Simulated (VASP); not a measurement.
Set up this calculation in VASP 6.6.1, as the native input.

| Property | Result |
| --- | --- |
| Task | relaxation of cell and atoms |
| Functional | PBEsol |
| Potentials or basis | VASP PAW PBE potentials, release 64 (Lu) |
| Cutoff | 600 eV |
| k mesh | 8 × 8 × 5 |
| Occupations | fermi-dirac, width 0.05 eV |
| Spin | no spin polarisation |
| Dipole correction | no |
| Further INCAR settings | ALGO = Normal; EDIFF = 1e-07; IBRION = 2; EDIFFG = -0.03; NSW = 50; ISIF = 3 |

The structure of Lu lies in POSCAR:

```
Lu
1.0
    3.5031000000      0.0000000000      0.0000000000
   -1.7515500000      3.0337735900      0.0000000000
    0.0000000000      0.0000000000      5.5509000000
Lu
2
Direct
    0.3333333339      0.6666666678      0.2500000000
    0.6666666661      0.3333333322      0.7500000000
```

One way to write it, as run:

INCAR

```
SYSTEM = Lu
ALGO = Normal
EDIFF = 1E-7
EDIFFG = -0.03
ENCUT = 600
GGA = PS
GGA_COMPAT = .False.
IBRION = 2
ISIF = 3
ISMEAR = -1
LASPH = .True.
LCHARG = .False.
LREAL = .False.
LWAVE = .False.
NELM = 120
NELMIN = 4
NSW = 50
PREC = Accurate
SIGMA = 0.05
```

KPOINTS

```
k-points
0
Gamma
  8 8 5
  0 0 0
```

Potentials or basis: VASP PAW PBE potentials, release 64 (Lu).

The run is started by

```bash
$ cat potpaw_PBE.64/Lu/POTCAR > POTCAR
$ mpirun -np 1 vasp_std > vasp.out
```

Results of the run:

```
Relaxed volume                        : 27.64 Å³/atom
Relaxed cell                          : a = 3.448 Å, b = 3.448 Å, c = 5.370 Å, α = 90.00°, β = 90.00°, γ = 120.00°
Space group after relaxing (to 0.1 Å) : P6_3/mmc (No. 194)
Energy gained by relaxing             : 17.8 meV/atom
Ionic steps                           : 6
Pressure after relaxing               : 0.1 GPa
Band gap on the k mesh                : zero (bands 25 and 26 overlap by 1.61 eV)
```

Caveat: the PAW data sets were made with another functional, which shifts forces and pressure a little; spin-orbit coupling is left out, which moves the levels of the heavy elements.

Run time: 5.1 min on 1 thread of Intel(R) Xeon(R) Platinum 8259CL CPU @ 2.50GHz (Skylake/Cascade Lake), on a shared host, peak memory 0.23 GiB.
